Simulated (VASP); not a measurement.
# ZrC3 (P6_3/mmc) in VASP: single point with PBE

Aim: the single point of ZrC3 with PBE.

Everything below comes from runs of VASP 6.6.1. Logs are shortened: lines on timing, memory, paths and dates and some standing lists are left out, and cuts for length are marked.

**1. The cell of the first run**

The structure is hexagonal, space group P6_3/mmc (No. 194). The conventional cell has a = 4.286 Å, b = 4.286 Å, c = 5.857 Å, α = 90.00°, β = 90.00°, γ = 120.00°. Zr (site symmetry -6m2) has 11 C at 2.27 to 2.56 Å within 3.0 Å. Within 3.4 Å of C (site symmetry -6m2) lie 3 Zr at 2.47 Å and 14 C at 2.56 to 3.36 Å. C (site symmetry 3m) has 1 C at 1.31 Å within 1.8 Å.

**2. Single point, PBE**

INCAR reads:

```
PREC = Accurate
ENCUT = 1300
EDIFF = 1E-6
ISMEAR = 0
SIGMA = 0.1
LREAL = False
LASPH = True
NELM = 120
ALGO = Normal
ISIF = 2
LWAVE = False
LCHARG = True
GGA = PE
LELF = True
LVHAR = True
NBANDS = 34
GGA_COMPAT = False
```

KPOINTS reads:

```
Automatic mesh
0
Gamma
  6 6 4
```

POSCAR reads:

```
ZrC3
1.0
    4.2859112005      0.0000000000      0.0000000000
   -2.1429556003      3.7117079780      0.0000000000
    0.0000000000      0.0000000000      5.8571504871
Zr C
2 6
Direct
    0.3333333333      0.6666666667      0.2500000000
    0.6666666667      0.3333333333      0.7500000000
    0.0000000000      0.0000000000      0.2500000000
    0.0000000000      0.0000000000      0.7500000000
    0.3333333333      0.6666666667      0.6382177444
    0.6666666667      0.3333333333      0.1382177444
    0.3333333333      0.6666666667      0.8617822556
    0.6666666667      0.3333333333      0.3617822556
```

Potentials or basis: VASP PAW PBE potentials, release 64 (Zr_sv, C_h).

Launch:

```bash
$ cat potpaw_PBE.64/Zr_sv/POTCAR potpaw_PBE.64/C_h/POTCAR > POTCAR
$ mpirun -np 1 vasp_std > vasp.out
```

OUTCAR:

```text
PREC = Accurate
   ENCUT = 1300
   EDIFF = 1E-6
   ISMEAR = 0
   LREAL = False
   LASPH = True
   NELM = 120
   ISIF = 2
   GGA = PE

 ion  position               nearest neighbor table
   1  0.333  0.667  0.250-   5 2.27   7 2.27   3 2.47   3 2.47   3 2.47   6 2.56   8 2.56   6 2.56
                             8 2.56   8 2.56   6 2.56   2 3.83   2 3.83   2 3.83   2 3.83   2 3.83
   2  0.667  0.333  0.750-   6 2.27   8 2.27   4 2.47   4 2.47   4 2.47   7 2.56   5 2.56   7 2.56
                             5 2.56   5 2.56   7 2.56   1 3.83   1 3.83   1 3.83   1 3.83   1 3.83
   3  0.000  0.000  0.250-   1 2.47   1 2.47   1 2.47
   4  0.000  0.000  0.750-   2 2.47   2 2.47   2 2.47
   5  0.333  0.667  0.638-   7 1.31   1 2.27   2 2.56   2 2.56   2 2.56
   6  0.667  0.333  0.138-   8 1.31   2 2.27   1 2.56   1 2.56   1 2.56
   7  0.333  0.667  0.862-   5 1.31   1 2.27   2 2.56   2 2.56   2 2.56
   8  0.667  0.333  0.362-   6 1.31   2 2.27   1 2.56   1 2.56   1 2.56

  LATTYP: Found a hexagonal cell.
 ALAT       =     4.2859112005
 C/A-ratio  =     1.3666056559

  Lattice vectors:

 A1 = (   4.2859112005,   0.0000000000,   0.0000000000)
 A2 = (  -2.1429556003,   3.7117079780,   0.0000000000)
 A3 = (   0.0000000000,   0.0000000000,   5.8571504871)

Analysis of symmetry for initial positions (statically):
=====================================================================
 Subroutine PRICEL returns:
 Original cell was already a primitive cell.

 Routine SETGRP: Setting up the symmetry group for a
 hexagonal supercell.

 Subroutine GETGRP returns: Found 24 space group operations
 (whereof 12 operations were pure point group operations)
 out of a pool of 24 trial point group operations.

The static configuration has the point symmetry D_3d.
 The point group associated with its full space group is D_6h.

Analysis of symmetry for dynamics (positions and initial velocities):
=====================================================================
 Subroutine PRICEL returns:
 Original cell was already a primitive cell.

 Routine SETGRP: Setting up the symmetry group for a
 hexagonal supercell.

 Subroutine GETGRP returns: Found 24 space group operations
 (whereof 12 operations were pure point group operations)
 out of a pool of 24 trial point group operations.

The dynamic configuration has the point symmetry D_3d.
 The point group associated with its full space group is D_6h.

 Subroutine INISYM returns: Found 24 space group operations
 (whereof 12 operations are pure point group operations),
 and found     1 'primitive' translations

----------------------------------------------------------------------------------------

                                     Primitive cell

  volume of cell :      93.1758

  direct lattice vectors                    reciprocal lattice vectors
     4.285911201  0.000000000  0.000000000     0.233322613  0.134708873  0.000000000
    -2.142955600  3.711707978  0.000000000     0.000000000  0.269417747  0.000000000
     0.000000000  0.000000000  5.857150487     0.000000000  0.000000000  0.170731485

  length of vectors
     4.285911201  4.285911201  5.857150487     0.269417747  0.269417747  0.170731485

  position of ions in fractional coordinates (direct lattice)
     0.333333333  0.666666667  0.250000000
     0.666666667  0.333333333  0.750000000
     0.000000000  0.000000000  0.250000000
     0.000000000  0.000000000  0.750000000
     0.333333333  0.666666667  0.638217744
     0.666666667  0.333333333  0.138217744
     0.333333333  0.666666667  0.861782256
     0.666666667  0.333333333  0.361782256

  ion indices of the primitive-cell ions
   primitive index   ion index
                 1           1
                 2           2
                 3           3
                 4           4
                 5           5
                 6           6
                 7           7
                 8           8

----------------------------------------------------------------------------------------

 KPOINTS: Automatic mesh

Automatic generation of k-mesh.
 Grid dimensions read from file:
 generate k-points for:    6    6    4

 Generating k-lattice:

  Cartesian coordinates                     Fractional coordinates (reciprocal lattice)
     0.038887102  0.022451479  0.000000000     0.166666667 -0.000000000  0.000000000
     0.000000000  0.044902958  0.000000000     0.000000000  0.166666667  0.000000000
     0.000000000  0.000000000  0.042682871     0.000000000  0.000000000  0.250000000

  Length of vectors
     0.044902958  0.044902958  0.042682871

  Shift w.r.t. Gamma in fractional coordinates (k-lattice)
     0.000000000  0.000000000  0.000000000

 Subroutine IBZKPT returns following result:
 ===========================================

 Found     21 irreducible k-points:

 Following reciprocal coordinates:
            Coordinates               Weight
  0.000000  0.000000  0.000000      1.000000
  0.166667  0.000000  0.000000      6.000000
  0.333333  0.000000  0.000000      6.000000
  0.500000  0.000000  0.000000      3.000000
  0.166667  0.166667  0.000000      6.000000
  0.333333  0.166667  0.000000     12.000000
[... 13 lines left out ...]
  0.333333  0.166667  0.500000     12.000000
  0.333333  0.333333  0.500000      2.000000
   k-points           NKPTS =     21   k-points in BZ     NKDIM =     21   number of bands    NBANDS=     34
   number of dos      NEDOS =    301   number of ions     NIONS =      8
   total plane-waves  NPLWV = 175000
   dimension x,y,z NGX =    50 NGY =   50 NGZ =   70
   dimension x,y,z NGXF=   100 NGYF=  100 NGZF=  140
   ions per type =               2   6
   NGX,Y,Z   is equivalent  to a cutoff of  19.39, 19.39, 19.87 a.u.
   NGXF,Y,Z  is equivalent  to a cutoff of  38.79, 38.79, 39.74 a.u.
 SYSTEM =  unknown system
   PREC   = accura    normal or accurate (medium, high low for compatibility)
   ISTART =      0    job   : 0-new  1-cont  2-samecut
   ICHARG =      2    charge: 1-file 2-atom 10-const
   ISPIN  =      1    spin polarized calculation?
   LNONCOLLINEAR =      F non collinear calculations
   LSORBIT =      F    spin-orbit coupling
   LASPH  =      T    aspherical Exc in radial PAW
   ENCUT  = 1300.0 eV  95.55 Ry    9.77 a.u.  12.60 12.60 17.22*2*pi/ulx,y,z
   NELM   =    120;   NELMIN=  2; NELMDL= -5     # of ELM steps
   EDIFF  = 0.1E-05   stopping-criterion for ELM
   LREAL  =      F    real-space projection
   EDIFFG = 0.1E-04   stopping-criterion for IOM
   NSW    =      0    number of steps for IOM
   IBRION =     -1    ionic relax: 0-MD 1-quasi-New 2-CG
   NFREE  =      0    steps in history (QN), initial steepest desc. (CG)
   ISIF   =      2    stress and relaxation
   ISYM   =      2    0-nonsym 1-usesym 2-fastsym
   POTIM  = 0.5000    time-step for ionic-motion
   TEBEG  =    0.0;   TEEND  =   0.0 temperature during run
   PSTRESS=    0.0 pullay stress
   NELECT =      48.0000    total number of electrons
   NUPDOWN=      -1.0000    fix difference up-down
   EMIN   =  10.00;   EMAX   =-10.00  energy-range for DOS
   EFERMI =   0.00;   METHOD = LEGACY
   ISMEAR =     0;   SIGMA  =   0.10  broadening in eV -4-tet -1-fermi 0-gaus
   EFERMI_NEDOS =   21; number of points for ismear=-14 and -15
   IALGO  =     38    algorithm
   IMIX   =      4    mixing-type and parameters
     AMIX     =   0.40;   BMIX     =  1.00
     AMIX_MAG =   1.60;   BMIX_MAG =  1.00
  volume/ion in A,a.u.               =      11.65        78.60
  Fermi-wavevector in a.u.,A,eV,Ry     =   1.312363  2.480007 23.433284  1.722298
  Thomas-Fermi vector in A             =   2.442761
   LORBIT       =      0    0 simple, 1 ext, 2 COOP (PROOUT), +10 PAW based schemes
   GGA     = PE    functional components
   LHFCALC =     F    Hartree Fock is set to
   AEXX    =    0.0000 exact exchange contribution
   IVDW    =     0    specifies the selected vdW correction
   LEPSILON=     F    determine dielectric tensor
   LRPA    =     F    only Hartree local field effects (RPA)
 non-spin polarized calculation
 Gauss-broadening in eV      SIGMA  =   0.10
  energy-cutoff  :     1300.00
  volume of cell :       93.18
 maximum number of plane-waves:     10007
   NGX = 25   NGY = 25   NGZ = 35

 number of electron      48.0000000 magnetization

 Free energy of the ion-electron system (eV)
  ---------------------------------------------------
  ext. energy  EPLUGINS =         0.00000000
  ---------------------------------------------------
  free energy    TOTEN  =       -61.39221686 eV

  energy without entropy =      -61.37159879  energy(sigma->0) =      -61.38190783

 E-fermi :   7.1981     XC(G=0): -11.4680

 val. band max:        7.1848589395   @ k =   0.0000   0.0000   0.2500
 cond. band min:       7.1998685455   @ k =   0.3333   0.0000   0.0000
 fundamental gap:      0.0150096060
 Fermi energy:         7.1980628231

 k-point     1 :       0.0000    0.0000    0.0000
  band No.  band energies     occupation
      1     -41.2644      2.00000
      2     -41.2475      2.00000
      3     -19.4624      2.00000
      4     -19.3233      2.00000
      5     -19.3233      2.00000
      6     -19.2756      2.00000
[... 26 lines left out ...]
     33      13.0363      0.00000
     34      14.0351      0.00000

 k-point     2 :       0.1667    0.0000    0.0000
  band No.  band energies     occupation
      1     -41.2626      2.00000
      2     -41.2478      2.00000
      3     -19.4486      2.00000
      4     -19.3465      2.00000
      5     -19.3313      2.00000
      6     -19.3024      2.00000
[... 26 lines left out ...]
     33      13.3858      0.00000
     34      13.8646      0.00000
[... 664 lines left out ...]
     33      11.8253      0.00000
     34      11.8253      0.00000

 k-point    21 :       0.3333    0.3333    0.5000
  band No.  band energies     occupation
      1     -41.2527      2.00000
      2     -41.2527      2.00000
      3     -19.4475      2.00000
      4     -19.4475      2.00000
      5     -19.3561      2.00000
      6     -19.3561      2.00000
[... 26 lines left out ...]
     33      11.5042      0.00000
     34      11.5300      0.00000

------------------------ aborting loop because EDIFF is reached ----------------------------------------

  FORCE on cell =-STRESS in cart. coord.  units (eV):
  Direction    XX          YY          ZZ          XY          YZ          ZX
  --------------------------------------------------------------------------------------
  -------------------------------------------------------------------------------------
  Total        0.1448324      0.1448324      0.0162242     -0.0000000     -0.0000000      0.0000000
  in kB        2.4904219      2.4904219      0.2789792     -0.0000000     -0.0000000      0.0000000
  external PRESSURE =       1.7532743 kB  Pullay stress =       0.0000000 kB

 VOLUME and BASIS-vectors are now :
 -----------------------------------------------------------------------------
  energy-cutoff  :     1300.00
  volume of cell :       93.18
      direct lattice vectors                 reciprocal lattice vectors
     4.285911201  0.000000000  0.000000000     0.233322613  0.134708873  0.000000000
    -2.142955600  3.711707978  0.000000000     0.000000000  0.269417747  0.000000000
     0.000000000  0.000000000  5.857150487     0.000000000  0.000000000  0.170731485

 POSITION                                       TOTAL-FORCE (eV/Angst)
 -----------------------------------------------------------------------------------
     -0.00000      2.47447      1.46429         0.000000     -0.000000      0.000000
      2.14296      1.23724      4.39286        -0.000000      0.000000      0.000000
      0.00000      0.00000      1.46429         0.000000     -0.000000      0.000000
      0.00000      0.00000      4.39286        -0.000000     -0.000000      0.000000
     -0.00000      2.47447      3.73814         0.000000     -0.000000      0.016776
      2.14296      1.23724      0.80956        -0.000000     -0.000000      0.016776
     -0.00000      2.47447      5.04759         0.000000      0.000000     -0.016776
      2.14296      1.23724      2.11901        -0.000000      0.000000     -0.016776
 -----------------------------------------------------------------------------------
    total drift:                                0.000000      0.000000      0.000000

  FREE ENERGIE OF THE ION-ELECTRON SYSTEM (eV)
  ---------------------------------------------------
  free  energy   TOTEN  =       -61.3922168618 eV

  energy  without entropy=      -61.3715987920  energy(sigma->0) =      -61.38190783
```

Wall time 4 min (1 thread of AMD EPYC 7R13 (Zen 3), shared host); peak memory 0.52 GiB.

What came out:

| Item | Value |
| --- | --- |
| Free energy | -61.3922 eV |
| Pressure | 0.2 GPa |
| Largest force | 0.017 eV/Å |
| Band gap on the k mesh | zero (bands 24 and 25 overlap by 1.50 eV) |

Forces in eV/Å, atoms in the order of the input:
```
Zr   0.000  0.000  0.000
Zr   0.000  0.000  0.000
C    0.000  0.000  0.000
C    0.000  0.000  0.000
C    0.000  0.000  0.017
C    0.000  0.000  0.017
C    0.000  0.000 -0.017
C    0.000  0.000 -0.017
```

Stress tensor (GPa, compression positive):
```
0.25 0.00 0.00
0.00 0.25 0.00
0.00 0.00 0.03
```
